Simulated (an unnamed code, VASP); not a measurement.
**Cs in VASP and in the unnamed code**

```xyz
1
Lattice="6.0150 0.0000 0.0000 3.0075 5.2091 0.0000 3.0075 1.7364 4.9112" Properties=species:S:1:pos:R:3 pbc="T T T"
Cs    0.0000    0.0000    0.0000
```

Change from the starting cell: volume scaled by 1.25.

Alike in both runs: task relaxation of cell and atoms; functional revPBE; dispersion D3(BJ); k mesh 5 × 5 × 5; occupations methfessel-paxton of order 1, width 0.2 eV; non-collinear spin, spin-orbit coupling.

```csv
,VASP,unnamed code
version,VASP 6.6.1,unnamed code
potentials or method,"VASP PAW PBE potentials, release 64 (Cs_sv), cutoff 600 eV","all-electron LAPW, relativistic spinors"
```

The unnamed code gave:

| Item | Value |
| --- | --- |
| relaxed volume (Å³/atom) | 117.00 |
| relaxed length of the cell vector where the two differ most in proportion (Å) | 5.490 |

Problem. Estimate VASP's values.

Solution. Relaxed volume (Å³/atom): 115.53; relaxed length of the cell vector where the two differ most in proportion (Å): 5.467.

VASP's potentials were made for PBE, not for revPBE. The unnamed code ran all-electron here, and VASP with PAW potentials.

Noted on VASP's run: the volume moved by over 15 %. Noted on the unnamed code's run: the k mesh is thin for a metal, which can move the energy by tens of meV per atom; the volume moved by over 15 %.

Cost of the runs:

|  | VASP | unnamed code |
| --- | --- | --- |
| wall time | not given | 13 s |
| run on | 1 core | 1 thread |
| processor | Intel Xeon 8259CL | Arm Neoverse V2 |
| launch command | `mpirun -np 1 vasp_ncl > vasp.out` | `dft run input.yaml --threads 1 --pin off --max-ram 3072MiB --backend cpu --events-out ev --progress --plain --runs-dir out` |

Each time is that of a single run on a host shared with other jobs, which can slow it. The unnamed code's time covers its whole relaxation, of 6 steps. The unnamed code was a development build.
